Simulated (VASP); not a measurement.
Sb:

```
CELL_PARAMETERS angstrom
2.11077 1.21865 3.91417
-2.11077 1.21865 3.91417
0.00000 -2.43731 3.91417
ATOMIC_POSITIONS crystal
Sb 0.22754 0.22754 0.22754
Sb 0.77246 0.77246 0.77246
```

| Quantity | Value |
| --- | --- |
| Program | VASP 6.6.1 |
| Task | relaxation of cell and atoms |
| Functional | LDA |
| Potentials or basis | VASP PAW LDA potentials, release 64 (Sb) |
| Cutoff | 600 eV |
| k mesh | 12 × 12 × 12 |
| Occupations | gaussian, width 0.05 eV |
| Spin | no spin polarisation |

At the start: pressure 2.1 GPa; volume 30.21 Å³/atom.

Q: Where does the relaxation end?

A: Over 17 steps the energy falls by 48.2 meV/atom and the volume is 29.24 Å³/atom (-3.2 %); space group R-3m (No. 166, to 0.1 Å) before and after.

The path:
```csv
step,energy change (eV),largest force (eV/Å),pressure (GPa),volume (Å³)
1,0.0000,0.8755,2.06,60.41
2,-0.0329,0.0172,-2.68,63.86
3,-0.0416,0.2631,-1.32,62.72
4,-0.0660,0.1886,-0.89,61.31
5,-0.0919,0.0437,0.69,58.12
6,-0.0948,0.1056,-0.50,58.73
7,-0.0955,0.0652,-0.16,58.54
8,-0.0962,0.0191,0.06,58.33
9,-0.0962,0.0174,0.06,58.32
10,-0.0962,0.0135,0.08,58.31
11,-0.0962,0.0165,0.07,58.32
12,-0.0963,0.0150,-0.04,58.45
13,-0.0963,0.0149,-0.05,58.43
14,-0.0963,0.0151,-0.04,58.42
15,-0.0963,0.0026,0.02,58.42
16,-0.0963,0.0009,0.03,58.42
17,-0.0963,0.0030,-0.01,58.48
```

Final structure:
```cif
data_structure
_symmetry_space_group_name_H-M 'P 1'
_symmetry_Int_Tables_number 1
_cell_length_a 4.4132
_cell_length_b 4.4132
_cell_length_c 4.4132
_cell_angle_alpha 58.349
_cell_angle_beta 58.349
_cell_angle_gamma 58.349
_cell_volume 58.48
loop_
_atom_site_label
_atom_site_type_symbol
_atom_site_fract_x
_atom_site_fract_y
_atom_site_fract_z
_atom_site_occupancy
Sb1 Sb 0.23644 0.23644 0.23644 1
Sb2 Sb 0.76356 0.76356 0.76356 1
```

Time and hardware: the LDA cell relaxation behind this (2 atoms in its input) took 17 min (wall time) on one MPI rank of Intel Xeon Platinum 8259CL (Skylake/Cascade Lake). The command was `mpirun -np 1 vasp_std > vasp.out`. The host was shared, so the time is rough.
